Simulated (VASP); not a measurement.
Set up this calculation in VASP 6.6.1, as the native input.

```yaml
Task: single point
Functional: PBE
Potentials_or_basis: VASP PAW PBE potentials, release 64 (Ni, O)
Cutoff: 600 eV
k_mesh: 10 × 10 × 10
Occupations: gaussian, width 0.05 eV
Spin: collinear spin, antiferromagnetic start
Starting_moments: "[1.86, -1.86, 0.0, 0.0] μB"
Hubbard_terms: Ni d U = 6.2 eV
Dipole_correction: no
Further_INCAR_settings: ALGO = Normal; EDIFF = 1e-06; NBANDS = 28
```

The structure of NiO lies in POSCAR:

```
NiO
1.0
   -2.1228604664     -2.1228604664      4.2491414864
   -4.2491414864     -2.1228604664      2.1228604664
   -2.1228604664     -4.2491414864      2.1228604664
Ni O
2 2
Direct
    0.0000000000      0.0000000000      0.0000000000
    0.5000000000      0.5000000000      0.5000000000
    1.2499999993     -0.7500000007     -0.7500000007
    1.7500000007     -0.2499999993     -0.2499999993
```

The input as run:

INCAR

```
PREC = Accurate
ENCUT = 600
EDIFF = 1E-6
ISMEAR = 0
SIGMA = 0.05
LREAL = F
LASPH = T
NELM = 200
ALGO = Normal
ISIF = 2
LWAVE = F
LCHARG = F
ISPIN = 2
MAGMOM = 1.86 -1.86 0 0
LORBIT = 11
LMAXMIX = 4
LDAU = T
LDAUTYPE = 2
LDAUL = 2 -1
LDAUU = 6.2 0
LDAUJ = 0 0
LDAUPRINT = 1
GGA = PE
NBANDS = 28
GGA_COMPAT = F
```

KPOINTS

```
regular mesh
0
Gamma
  10 10 10
```

Potentials or basis: VASP PAW PBE potentials, release 64 (Ni, O).

Launch:

```console
$ cat potpaw_PBE.64/Ni/POTCAR potpaw_PBE.64/O/POTCAR > POTCAR
$ mpirun -np 1 vasp_std > vasp.out
```

Results of the run:

```json
{
  "Pressure": "-8.2 GPa",
  "Band gap on the k mesh": "3.04 eV",
  "Net moment": "0.00 μB per cell",
  "Site moments": "Ni +1.76, -1.76; O +0.00 μB",
  "Valence electrons inside the program's atomic spheres": "Ni 8.91; O 4.99"
}
```

Caveat: the cell stands under tension.

It took 23 min on 1 thread of Oxide Virtual Turin-like Processor, on a shared host, peak memory 0.43 GiB.
